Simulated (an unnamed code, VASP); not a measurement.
InW4: VASP beside the unnamed code

```
In W
1.0
     4.84366    0.00000    0.00000
     0.00000    4.84366    0.00000
     0.00000    0.00000    4.84366
In W
1 4
Direct
  0.50000 0.50000 0.50000
  0.50000 0.00000 0.00000
  0.00000 0.50000 0.00000
  0.00000 0.00000 0.50000
  0.00000 0.00000 0.00000
```

Alike in both runs: task single point; functional PBE; k mesh 4 × 4 × 4; occupations gaussian, width 0.1 eV; no spin polarisation.

```csv
,VASP,unnamed code
version,VASP 6.6.1,unnamed code
potentials or method,"VASP PAW PBE potentials, release 64 (In_d, W_sv)","scalar-relativistic, plane waves, PAW"
plane-wave cutoff (eV),500,420
valence electrons in the cell,69,69
```

```tsv
	VASP	unnamed code	unnamed code less VASP
gap on the k mesh at the Fermi level (eV)	none	none	-
pressure (GPa)	-2.1	-2.7	-0.64
```

A gap of «none» marks a metal or a gap that the smearing closes. With one functional, cell and mesh, what is left measures potentials, basis and numerics.

Spin-orbit coupling is off throughout.

Run times:

- unnamed code: 2.7 s of wall time on 1 thread of an Intel Xeon at 2.7 GHz, started by `dft run input.yaml --threads 1 --pin off --max-ram 2560MiB --backend cpu --events-out ev --progress --plain --runs-dir out`.

Each time is that of a single run on a shared host, so it is rough. A time includes anything else that the run computed. The unnamed code was a development build.
